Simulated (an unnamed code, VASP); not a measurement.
**As: VASP beside the unnamed code**

```
As
1.0
     1.87975    1.08527    3.48577
    -1.87975    1.08527    3.48577
     0.00000   -2.17055    3.48577
As
2
Direct
  0.22754 0.22754 0.22754
  0.77246 0.77246 0.77246
```

Alike in both runs: task electric field gradients; functional PBE; k mesh 18 × 18 × 18; occupations fermi-dirac, width 0.05 eV; no spin polarisation.

|  | VASP | unnamed code |
| --- | --- | --- |
| version | VASP 6.6.1 | unnamed code |
| potentials or method | VASP PAW PBE potentials, release 64 (As_d) | PAW with the unnamed code's default frozen-core files, scalar-relativistic |
| plane-wave cutoff (eV) | 400 | 420 |
| valence electrons in the cell | 30 | 30 |

|  | VASP | unnamed code | unnamed code less VASP |
| --- | --- | --- | --- |
| rms of the force components (eV/Å) | 0.131 | 0.124 | -0.0069 |
| size of Vzz on the site where it differs most (V/Å²) | 49.8 | 52.2 | +2.40 |

Atom by atom the forces differ by 0.007 eV/Å (rms over components).

Time and hardware:

- unnamed code: 24 s of wall time on 1 thread of an Intel Xeon Platinum 8175M (Skylake/Cascade Lake), started by `dft run input.yaml --threads 1 --pin off --max-ram 2048MiB --backend cpu --events-out ev --progress --plain --runs-dir out`.

Each run was timed once on a shared host, so it is rough. A run may also have computed things that aren't shown. The unnamed code was a development build. These times show the scale of the cost.
